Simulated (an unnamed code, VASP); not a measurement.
# Two plane-wave programs on Cs2Cu

```
Cs Cu
1.0
     0.00000    5.94469    5.94469
     5.94469    0.00000    5.94469
     5.94469    5.94469    0.00000
Cs Cu
4 2
Cartesian
  1.4862 1.4862 1.4862
  1.4862 4.4585 4.4585
  4.4585 4.4585 1.4862
  4.4585 1.4862 4.4585
  5.9447 5.9447 5.9447
  8.9170 8.9170 8.9170
```

Alike in both runs: functional PBE; k mesh 6 × 6 × 6; occupations gaussian, width 0.1 eV; no spin polarisation.

The unnamed code relaxed the structure, and its values are those at the end. VASP's run is a single point on that final structure, the one shown.

```csv
,VASP,unnamed code
version,VASP 6.6.1,unnamed code
potentials or method,"VASP PAW PBE potentials, release 64 (Cs_sv, Cu)","scalar-relativistic, plane waves, PAW"
plane-wave cutoff (eV),520,420
valence electrons in the cell,58,74
```

```tsv
	VASP	unnamed code	unnamed code less VASP
gap on the k mesh at the Fermi level (eV)	none	none	-
pressure (GPa)	-0.5	0.0	+0.46
```

A gap of «none» marks a metal or a gap that the smearing closes. The functional is the same, so the differences come from potentials, cutoffs and numerics. VASP's potentials hold 58 valence electrons a cell and the unnamed code's 74, so a difference there can come from the potentials and not from the codes.

Spin-orbit coupling is off throughout.

How long it took:

- unnamed code: 50 s of wall time on 1 thread of an AMD EPYC 9B14 (Zen 4), started by `dft run input.yaml --threads 1 --pin off --max-ram 2560MiB --backend cpu --events-out ev --progress --plain --runs-dir out`.

Each run was timed once on a host shared with other jobs, which can slow it. The unnamed code's time covers its whole relaxation, of 4 steps. The unnamed code was a development build. These times show the scale of the cost.
